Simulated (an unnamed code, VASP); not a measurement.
Two plane-wave programs on C

Contents of INCAR:

```
SYSTEM = C
PREC     = Accurate       ! precision mode
ENCUT    = 600            ! plane-wave cutoff, eV
EDIFF    = 1E-6           ! SCF threshold, eV
ISMEAR   = 0              ! smearing method
SIGMA    = 0.1            ! smearing width, eV
LREAL    = .False.        ! projectors in reciprocal space
LASPH    = .True.         ! aspherical terms in the spheres
NELM     = 60             ! most SCF steps
ALGO     = Normal         ! electronic algorithm
ISIF     = 3              ! what is computed and relaxed
LWAVE    = .False.        ! write WAVECAR
LCHARG   = .False.        ! write CHGCAR
IBRION   = 2              ! ionic algorithm
NSW      = 100            ! ionic steps
EDIFFG   = -0.05          ! ionic threshold
```

File KPOINTS:

```
regular mesh
0
Gamma
  9 9 6
  0 0 0
```

Contents of POSCAR:

```
C
1.0
    2.5200000000      0.0000000000      0.0000000000
   -1.2600000000      2.1823840175      0.0000000000
    0.0000000000      0.0000000000      4.1800000000
C
4
Direct
    0.3333333333      0.6666666667      0.0000000000
    0.6666666667      0.3333333333      0.5000000000
    0.3333333333      0.6666666667      0.3740000000
    0.6666666667      0.3333333333      0.8740000000
```

Input for the unnamed code:

```yaml
crystal:
  lattice:
    - [2.52, 0.0, 0.0]
    - [-1.26, 2.1823840175, 0.0]
    - [0.0, 0.0, 4.18]
  atoms:
    - { symbol: C, position: [0.3333333333, 0.6666666667, 0.0] }
    - { symbol: C, position: [0.6666666667, 0.3333333333, 0.5] }
    - { symbol: C, position: [0.3333333333, 0.6666666667, 0.374] }
    - { symbol: C, position: [0.6666666667, 0.3333333333, 0.874] }
basis:
  ecutwfc: 420
kpoints:
  mp_grid: { grid: [9, 9, 6] }
hamiltonian:
  xc: lda
  pseudopotentials: { kind: paw, paw: { folder: soft_1 } }
scf:
  occupations: { method: gaussian, width: 0.1 }
output:
  forces: true
  stress: true
  eigenvalues: true
relax:
  adjacent_minimum: "off"
  f_tol: 0.05
  max_steps: 80
  cell: { stress_tol: 0.5 }
```

Alike in both runs: task relaxation of cell and atoms; functional LDA; k mesh 9 × 9 × 6; occupations gaussian, width 0.1 eV; no spin polarisation.

```csv
,VASP,unnamed code
version,VASP 6.6.1,unnamed code
potentials or method,"VASP PAW LDA potentials, release 64 (C), cutoff 600 eV","scalar-relativistic, plane waves, PAW"
valence electrons in the cell,16,16
```

VASP gave:

- gap on the k mesh at the Fermi level, each at its own relaxed structure (eV): 3.01
- relaxed volume (Å³/atom): 5.53
- relaxed cell length with the largest relative difference (Å): 2.484

Question: Which values does the unnamed code return?

Answer: gap on the k mesh at the Fermi level, each at its own relaxed structure (eV): 3.03; relaxed volume (Å³/atom): 5.52; relaxed cell length with the largest relative difference (Å): 2.484.

LDA's correlation is that of Perdew and Zunger in VASP and of Perdew and Wang (1992) in the unnamed code.

Cost of the runs:

|  | unnamed code | VASP |
| --- | --- | --- |
| wall time | 1.1 s | not given |
| run on | 4 threads | 1 core |
| processor | Intel Xeon 6975P-C (Granite Rapids) | Intel Xeon 8259CL |
| launch command | `dft run input.yaml --threads 4 --pin off --max-ram 10240MiB --backend cpu --events-out ev --progress --plain --runs-dir out` | `mpirun -np 1 vasp_std > vasp.out` |

Each run was timed once on a host shared with other jobs, which can slow it. The unnamed code's time covers its whole relaxation, of 6 steps. The unnamed code was a development build.
